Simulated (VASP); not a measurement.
Here is a VASP 6.6.1 calculation.

File INCAR:

```
SYSTEM = C
PREC = Accurate
ENCUT = 600
EDIFF = 1E-6
ISMEAR = -1
SIGMA = 0.15
LREAL = .False.
LASPH = .True.
NELM = 120
ALGO = Normal
ISIF = 2
LWAVE = .False.
LCHARG = .False.
GGA = PS
IVDW = 12
NBANDS = 16
GGA_COMPAT = .False.
```

KPOINTS

```
regular mesh
0
Gamma
  21 21 8
  0 0 0
```

POSCAR

```
C
1.0
    2.3766915230      0.0000000000      0.0000000000
   -1.1883457615      2.0582752358      0.0000000000
    0.0000000000      0.0000000000      6.3623732078
C
4
Direct
    0.0000000000      0.0000000000      0.0025000000
    0.0000000000      0.0000000000      0.5025000000
    0.3333333333      0.6666666667      0.0025000000
    0.6666666667      0.3333333333      0.5025000000
```

Potentials or basis: VASP PAW PBE potentials, release 64 (C).

Launch:

```sh
$ cat potpaw_PBE.64/C/POTCAR > POTCAR
$ mpirun -np 1 vasp_std > vasp.out
```

Question: What does it give for the dispersion energy per atom?

Answer: -0.112 eV.

Question: Estimate the band gap on the k mesh.

Answer: Zero (bands 8 and 9 overlap by 0.05 eV).

Question: Predict the pressure.

Answer: 37.1 GPa.

Stress tensor (GPa, compression positive):
```
55.12  0.00  0.00
 0.00 55.12  0.00
 0.00  0.00  1.00
```

Caveat: the stress differs along the axes, from 1 to 55 GPa; the PAW data sets were made with another functional, which shifts forces and pressure a little.

Cost: the PBEsol+D3(BJ) single point behind this (4 atoms in its input) took 3.8 min (wall time) on one MPI rank of virtual AMD Turin. The host was shared, so the time is rough.
